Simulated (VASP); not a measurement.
Here is a VASP 6.6.1 calculation.

Contents of INCAR:

```
SYSTEM = InP
PREC = Accurate
ENCUT = 400
EDIFF = 1E-6
ISMEAR = 0
SIGMA = 0.02
LREAL = .FALSE.
LASPH = .TRUE.
NELM = 120
ALGO = Normal
ISIF = 2
LWAVE = .FALSE.
LCHARG = .FALSE.
LDIPOL = .TRUE.
IDIPOL = 3
DIPOL = 0.5 0.5 0.500
GGA = PE
NBANDS = 16
GGA_COMPAT = .FALSE.
NELMDL = -8
```

File KPOINTS:

```
regular mesh
0
G
  9 9 1
  0 0 0
```

The input POSCAR:

```
InP
1.0
    4.0260000000      0.0000000000      0.0000000000
   -2.0130000000      3.4866182756      0.0000000000
    0.0000000000      0.0000000000     28.0000000000
In P
1 1
Direct
    0.3333333333      0.6666666667      0.5025535714
    0.6666666667      0.3333333333      0.4974464286
```

Potentials or basis: VASP PAW PBE potentials, release 64 (In_d, P).

Launch:

```bash
$ cat potpaw_PBE.64/In_d/POTCAR potpaw_PBE.64/P/POTCAR > POTCAR
$ mpirun -np 1 vasp_std > vasp.out
```

Q: Predict the largest force.

A: 0.249 eV/Å.

Q: Estimate the band gap on the k mesh.

A: 1.63 eV (least direct gap 1.87 eV).

Forces on the atoms (eV/Å):
```
In   0.000  0.000  0.249
P    0.000  0.000 -0.249
```

Caveat: spin-orbit coupling is left out, which moves the levels of the heavy elements.

Run time: the PBE single point behind this (2 atoms in its input) took 2.2 min of wall time on one MPI rank of Intel Xeon 8481C. The host was shared, so the time is rough.
